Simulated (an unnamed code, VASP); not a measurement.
BaTlH5 in VASP and in the unnamed code

Contents of INCAR:

```
ALGO = Normal ; EDIFF = 1E-7
ENCUT = 520 ; GGA = PE
ISIF = 2 ; ISMEAR = 0
LASPH = True ; LCHARG = False
LREAL = False ; LWAVE = False
NBANDS = 23 ; NELM = 80
PREC = Accurate ; SIGMA = 0.1
```

The input KPOINTS:

```
k-points
0
Gamma
  4 4 4
```

Contents of POSCAR:

```
BaTlH5
1.0
    3.9880067100      0.0000000000      0.0000000000
    0.0000000000      3.9880067100      0.0000000000
    0.0000000000      0.0000000000      6.5020517900
Ba Tl H
1 1 5
Direct
    0.0000000000      0.0000000000      0.0000000000
    0.0000000000      0.0000000000      0.5000000000
    0.5000000000      0.5000000000      0.0000000000
    0.5000000000      0.0000000000      0.3046900000
    0.0000000000      0.5000000000      0.3046900000
    0.5000000000      0.0000000000      0.6953100000
    0.0000000000      0.5000000000      0.6953100000
```

Input for the unnamed code:

```yaml
crystal:
  lattice:
    - [3.98800671, 0.0, 0.0]
    - [0.0, 3.98800671, 0.0]
    - [0.0, 0.0, 6.50205179]
  atoms:
    - { symbol: Ba, position: [0.0, 0.0, 0.0] }
    - { symbol: Tl, position: [0.0, 0.0, 0.5] }
    - { symbol: H, position: [0.5, 0.5, 0.0] }
    - { symbol: H, position: [0.5, 0.0, 0.30469] }
    - { symbol: H, position: [0.0, 0.5, 0.30469] }
    - { symbol: H, position: [0.5, 0.0, 0.69531] }
    - { symbol: H, position: [0.0, 0.5, 0.69531] }
basis:
  ecutwfc: 420
kpoints:
  mp_grid: { grid: [4, 4, 4] }
hamiltonian:
  xc: pbe
scf:
  occupations: { method: gaussian, width: 0.1 }
  lower_state_search: "off"
output:
  forces: true
  stress: true
  eigenvalues: true
```

Change from the starting cell: species swapped into the YbIn5Co type (P4/mmm, No. 123).

Alike in both runs: task single point; functional PBE; k mesh 4 × 4 × 4; occupations gaussian, width 0.1 eV; no spin polarisation.

|  | VASP | unnamed code |
| --- | --- | --- |
| version | VASP 6.6.1 | unnamed code |
| potentials or method | VASP PAW PBE potentials, release 64 (Ba_sv, Tl_d, H) | scalar-relativistic, plane waves, PAW |
| plane-wave cutoff (eV) | 520 | 420 |
| valence electrons in the cell | 28 | 28 |

```tsv
	VASP	unnamed code	unnamed code less VASP
gap on the k mesh at the Fermi level (eV)	none	none	-
pressure (GPa)	-1.3	-1.5	-0.23
traceless stress, the component that is largest in VASP (GPa)	6.49	6.49	+0.001
rms of the force components (eV/Å)	0.009	0.006	-0.0036
```

Atom by atom the forces differ by 0.004 eV/Å (rms over components). A gap of «none» marks a metal or a gap that the smearing closes.

The k mesh is coarse, so the values compare programs but aren't converged. Neither program's run includes spin-orbit coupling.

Cost of the runs:

- unnamed code: 5.5 s of wall time on 1 thread of an Arm Neoverse N1, started by `dft run input.yaml --threads 1 --pin off --max-ram 2048MiB --backend cpu --events-out ev --progress --plain --runs-dir out`.

Each run was timed once on a host shared with other jobs, which can slow it. A time includes anything else that the run computed. The unnamed code was a development build. These times show the scale of the cost.
